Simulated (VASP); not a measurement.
# Cd (Fd-3m) in VASP: electric field gradients with PBE

Aim: the electric field gradients of Cd with PBE.

Everything below comes from runs of VASP 6.6.1. Logs are shortened: lines on timing, memory, paths and dates and some standing lists are left out, and cuts for length are marked.

### 1 The cell of the first run

It takes space group Fd-3m (No. 227, cubic). The conventional cell has a = 6.680 Å, b = 6.680 Å, c = 6.680 Å, α = 90.00°, β = 90.00°, γ = 90.00°. Within 3.8 Å of Cd (site symmetry -43m) lie 4 Cd at 2.89 Å.

This isn't the form of Cd at room conditions, which is hcp.

### 2 Electric field gradients, PBE

The input, INCAR:

```
SYSTEM = Cd
  PREC = Accurate
  ENCUT = 520
  EDIFF = 1E-8
  ISMEAR = 1
  SIGMA = 0.05
  LREAL = .FALSE.
  LASPH = .TRUE.
  NELM = 80
  ALGO = Normal
  ISIF = 2
  LWAVE = .FALSE.
  LCHARG = .FALSE.
  GGA = PE
  LEFG = .TRUE.
  ISYM = 0
  NBANDS = 19
```

The input, KPOINTS:

```
Automatic mesh
0
Gamma
  9 9 9
  0.5 0.5 0.5
```

The input, POSCAR:

```
Cd
1.0
    0.0000000000      3.3399999803      3.3399999803
    3.3399999803      0.0000000000      3.3399999803
    3.3399999803      3.3399999803      0.0000000000
Cd
2
Direct
    0.0000000000      0.0000000000      0.0000000000
    0.2500000000      0.2500000000      0.2500000000
```

Potentials or basis: VASP PAW PBE potentials, release 64 (Cd).

On the command line:

```sh
$ cat potpaw_PBE.64/Cd/POTCAR > POTCAR
$ mpirun -np 1 vasp_std > vasp.out
```

OUTCAR:

```text
SYSTEM = Cd
   PREC = Accurate
   ENCUT = 520
   EDIFF = 1E-8
   ISMEAR = 1
   LREAL = .FALSE.
   LASPH = .TRUE.
   NELM = 80
   ISIF = 2
   GGA = PE
   ISYM = 0

 ion  position               nearest neighbor table
   1  0.000  0.000  0.000-   2 2.89   2 2.89   2 2.89   2 2.89
   2  0.250  0.250  0.250-   1 2.89   1 2.89   1 2.89   1 2.89

IMPORTANT INFORMATION: All symmetrisations will be switched off!
NOSYMM: (Re-)initialisation of all symmetry stuff for point group C_1.

----------------------------------------------------------------------------------------

                                     Primitive cell

  volume of cell :      74.5194

  direct lattice vectors                    reciprocal lattice vectors
     0.000000000  3.339999980  3.339999980    -0.149700600  0.149700600  0.149700600
     3.339999980  0.000000000  3.339999980     0.149700600 -0.149700600  0.149700600
     3.339999980  3.339999980  0.000000000     0.149700600  0.149700600 -0.149700600

  length of vectors
     4.723473270  4.723473270  4.723473270     0.259289045  0.259289045  0.259289045

  position of ions in fractional coordinates (direct lattice)
     0.000000000  0.000000000  0.000000000
     0.250000000  0.250000000  0.250000000

  ion indices of the primitive-cell ions
   primitive index   ion index
                 1           1
                 2           2

----------------------------------------------------------------------------------------

 KPOINTS: Automatic mesh

Automatic generation of k-mesh.
 Grid dimensions read from file:
 generate k-points for:    9    9    9

 Generating k-lattice:

  Cartesian coordinates                     Fractional coordinates (reciprocal lattice)
    -0.016633400  0.016633400  0.016633400     0.111111111  0.000000000  0.000000000
     0.016633400 -0.016633400  0.016633400     0.000000000  0.111111111  0.000000000
     0.016633400  0.016633400 -0.016633400     0.000000000  0.000000000  0.111111111

  Length of vectors
     0.028809894  0.028809894  0.028809894

  Shift w.r.t. Gamma in fractional coordinates (k-lattice)
     0.500000000  0.500000000  0.500000000

 Subroutine IBZKPT returns following result:
 ===========================================

 Found   1460 irreducible k-points:

 Following reciprocal coordinates:
            Coordinates               Weight
  0.055556  0.055556  0.055556      2.000000
  0.055556  0.000000  0.000000      2.000000
  0.000000  0.000000 -0.055556      2.000000
  0.000000  0.055556  0.000000      2.000000
  0.166667  0.055556  0.055556      2.000000
  0.055556  0.166667  0.055556      2.000000
[... 16 lines left out ...]
  0.000000  0.222222 -0.055556      2.000000
  0.222222  0.000000 -0.055556      2.000000
 [... further k-points ...]
   k-points           NKPTS =   1460   k-points in BZ     NKDIM =   1460   number of bands    NBANDS=     19
   number of dos      NEDOS =    301   number of ions     NIONS =      2
   total plane-waves  NPLWV =  46656
   dimension x,y,z NGX =    36 NGY =   36 NGZ =   36
   dimension x,y,z NGXF=    72 NGYF=   72 NGZF=   72
   ions per type =               2
   NGX,Y,Z   is equivalent  to a cutoff of  12.67, 12.67, 12.67 a.u.
   NGXF,Y,Z  is equivalent  to a cutoff of  25.34, 25.34, 25.34 a.u.
 SYSTEM =  Cd
   PREC   = accura    normal or accurate (medium, high low for compatibility)
   ISTART =      0    job   : 0-new  1-cont  2-samecut
   ICHARG =      2    charge: 1-file 2-atom 10-const
   ISPIN  =      1    spin polarized calculation?
   LNONCOLLINEAR =      F non collinear calculations
   LSORBIT =      F    spin-orbit coupling
   LASPH  =      T    aspherical Exc in radial PAW
   ENCUT  =  520.0 eV  38.22 Ry    6.18 a.u.   8.78  8.78  8.78*2*pi/ulx,y,z
   NELM   =     80;   NELMIN=  2; NELMDL= -5     # of ELM steps
   EDIFF  = 0.1E-07   stopping-criterion for ELM
   LREAL  =      F    real-space projection
   EDIFFG = 0.1E-06   stopping-criterion for IOM
   NSW    =      0    number of steps for IOM
   IBRION =     -1    ionic relax: 0-MD 1-quasi-New 2-CG
   NFREE  =      0    steps in history (QN), initial steepest desc. (CG)
   ISIF   =      2    stress and relaxation
   ISYM   =      0    0-nonsym 1-usesym 2-fastsym
   POTIM  = 0.5000    time-step for ionic-motion
   TEBEG  =    0.0;   TEEND  =   0.0 temperature during run
   PSTRESS=    0.0 pullay stress
   NELECT =      24.0000    total number of electrons
   NUPDOWN=      -1.0000    fix difference up-down
   EMIN   =  10.00;   EMAX   =-10.00  energy-range for DOS
   EFERMI =   0.00;   METHOD = LEGACY
   ISMEAR =     1;   SIGMA  =   0.05  broadening in eV -4-tet -1-fermi 0-gaus
   EFERMI_NEDOS =   21; number of points for ismear=-14 and -15
   IALGO  =     38    algorithm
   IMIX   =      4    mixing-type and parameters
     AMIX     =   0.40;   BMIX     =  1.00
     AMIX_MAG =   1.60;   BMIX_MAG =  1.00
  volume/ion in A,a.u.               =      37.26       251.44
  Fermi-wavevector in a.u.,A,eV,Ry     =   1.122162  2.120578 17.133094  1.259247
  Thomas-Fermi vector in A             =   2.258820
   LORBIT       =      0    0 simple, 1 ext, 2 COOP (PROOUT), +10 PAW based schemes
   GGA     = PE    functional components
   LHFCALC =     F    Hartree Fock is set to
   AEXX    =    0.0000 exact exchange contribution
   IVDW    =     0    specifies the selected vdW correction
   LEPSILON=     F    determine dielectric tensor
   LRPA    =     F    only Hartree local field effects (RPA)
 non-spin polarized calculation
 Methfessel and Paxton  Order N= 1 SIGMA  =   0.05
  energy-cutoff  :      520.00
  volume of cell :       74.52
 maximum number of plane-waves:      2025
   NGX = 17   NGY = 17   NGZ = 17

 number of electron      24.0000001 magnetization

 Free energy of the ion-electron system (eV)
  ---------------------------------------------------
  ext. energy  EPLUGINS =         0.00000000
  ---------------------------------------------------
  free energy    TOTEN  =        -0.83903928 eV

  energy without entropy =       -0.83843732  energy(sigma->0) =       -0.83883863

 E-fermi :   0.1222     XC(G=0):  -8.1187

 val. band max:        0.1131961338   @ k =   0.5000   0.3333  -0.3333
 cond. band min:       0.1224184198   @ k =   0.2222   0.4444  -0.1667
 fundamental gap:      0.0092222860
 Fermi energy:         0.1222349587

 k-point     1 :       0.0556    0.0556    0.0556
  band No.  band energies     occupation
      1      -9.0208      2.00000
      2      -9.0208      2.00000
      3      -9.0089      2.00000
      4      -8.9438      2.00000
      5      -8.9438      2.00000
      6      -8.3266      2.00000
[... 11 lines left out ...]
     18       5.8777      0.00000
     19       7.2906      0.00000

 k-point     2 :       0.0556    0.0000    0.0000
  band No.  band energies     occupation
      1      -9.0208      2.00000
      2      -9.0208      2.00000
      3      -9.0089      2.00000
      4      -8.9438      2.00000
      5      -8.9438      2.00000
      6      -8.3266      2.00000
[... 11 lines left out ...]
     18       5.8777      0.00000
     19       7.2906      0.00000

 k-point     3 :       0.0000    0.0000   -0.0556
  band No.  band energies     occupation
      1      -9.0208      2.00000
      2      -9.0208      2.00000
      3      -9.0089      2.00000
      4      -8.9438      2.00000
      5      -8.9438      2.00000
      6      -8.3266      2.00000
[... 11 lines left out ...]
     18       5.8777      0.00000
     19       7.2906      0.00000

 k-point     4 :       0.0000    0.0556    0.0000
  band No.  band energies     occupation
      1      -9.0208      2.00000
      2      -9.0208      2.00000
      3      -9.0089      2.00000
      4      -8.9438      2.00000
      5      -8.9438      2.00000
      6      -8.3266      2.00000
[... 407 lines left out ...]
     18       7.6847      0.00000
     19       8.3959      0.00000

 k-point    23 :       0.0000    0.2222   -0.0556
  band No.  band energies     occupation
      1      -9.0822      2.00000
      2      -9.0564      2.00000
      3      -8.9979      2.00000
      4      -8.8729      2.00000
      5      -8.8396      2.00000
      6      -8.4012      2.00000
[... 11 lines left out ...]
     18       7.6847      0.00000
     19       8.3959      0.00000

 k-point    24 :       0.2222    0.0000   -0.0556
  band No.  band energies     occupation
      1      -9.0822      2.00000
      2      -9.0564      2.00000
      3      -8.9979      2.00000
      4      -8.8729      2.00000
      5      -8.8396      2.00000
      6      -8.4012      2.00000
[... 11 lines left out ...]
     18       7.6847      0.00000
     19       8.3959      0.00000

 [... further k-points ...]

------------------------ aborting loop because EDIFF is reached ----------------------------------------

  FORCE on cell =-STRESS in cart. coord.  units (eV):
  Direction    XX          YY          ZZ          XY          YZ          ZX
  --------------------------------------------------------------------------------------
  -------------------------------------------------------------------------------------
  Total        0.1218671      0.1218672      0.1218672      0.0000180      0.0000179      0.0000180
  in kB        2.6201599      2.6201604      2.6201605      0.0003865      0.0003852      0.0003876
  external PRESSURE =       2.6201603 kB  Pullay stress =       0.0000000 kB

 VOLUME and BASIS-vectors are now :
 -----------------------------------------------------------------------------
  energy-cutoff  :      520.00
  volume of cell :       74.52
      direct lattice vectors                 reciprocal lattice vectors
     0.000000000  3.339999980  3.339999980    -0.149700600  0.149700600  0.149700600
     3.339999980  0.000000000  3.339999980     0.149700600 -0.149700600  0.149700600
     3.339999980  3.339999980  0.000000000     0.149700600  0.149700600 -0.149700600

 POSITION                                       TOTAL-FORCE (eV/Angst)
 -----------------------------------------------------------------------------------
      0.00000      0.00000      0.00000        -0.000005     -0.000005     -0.000005
      1.67000      1.67000      1.67000         0.000005      0.000005      0.000005
 -----------------------------------------------------------------------------------
    total drift:                                0.000000     -0.000000      0.000000

  FREE ENERGIE OF THE ION-ELECTRON SYSTEM (eV)
  ---------------------------------------------------
  free  energy   TOTEN  =        -0.8390392753 eV

  energy  without entropy=       -0.8384373248  energy(sigma->0) =       -0.83883863

 Electric field gradients (V/A^2)
---------------------------------------------------------------------
 ion       V_xx      V_yy      V_zz      V_xy      V_xz      V_yz
---------------------------------------------------------------------
   1       0.000     0.000    -0.000     0.001     0.001     0.001
   2       0.000    -0.000    -0.000     0.001     0.001     0.001
---------------------------------------------------------------------

 Electric field gradients after diagonalization (V/A^2)
 (convention: |V_zz| > |V_xx| > |V_yy|)
----------------------------------------------------------------------
 ion       V_xx      V_yy      V_zz     asymmetry (V_yy - V_xx)/ V_zz
----------------------------------------------------------------------
   1      -0.001    -0.001     0.002       0.000
   2      -0.001    -0.001     0.002       0.000
----------------------------------------------------------------------

           NMR quadrupolar parameters

 Cq : quadrupolar parameter    Cq=e*Q*V_zz/h
 eta: asymmetry parameters     (V_yy - V_xx)/ V_zz
 Q  : nuclear electric quadrupole moment in mb (millibarn)
----------------------------------------------------------------------
 ion       Cq(MHz)       eta       Q (mb)
----------------------------------------------------------------------
   1       0.000       0.000       1.000
   2       0.000       0.000       1.000
----------------------------------------------------------------------
```

It took 28 min on 1 thread of Intel Xeon Platinum 8375C at 2.90GHz (Ice Lake), shared host; peak memory 1.5 GiB.

Results:

- Free energy: -0.8390 eV
- Pressure: 0.3 GPa
- Band gap on the k mesh: zero (bands 12 and 13 overlap by 3.88 eV)
- Largest electric field gradient by atom: under 0.05 V/Å² on every atom

Levels at points of the mesh, in eV from the Fermi level:
```tsv
k point	band 8	band 9	band 10	band 11	band 12	band 13	band 14	band 15	band 16	band 17
(0.50, 0.50, 0.50)	-8.48	-8.27	-8.27	-4.26	-2.46	2.70	2.70	4.16	6.21	6.21
(0.50, 0.00, 0.00)	-8.48	-8.27	-8.27	-4.26	-2.46	2.70	2.70	4.16	6.21	6.21
(0.00, 0.00, 0.50)	-8.48	-8.27	-8.27	-4.26	-2.46	2.70	2.70	4.16	6.21	6.21
(0.00, 0.50, 0.00)	-8.48	-8.27	-8.27	-4.26	-2.46	2.70	2.70	4.16	6.21	6.21
```
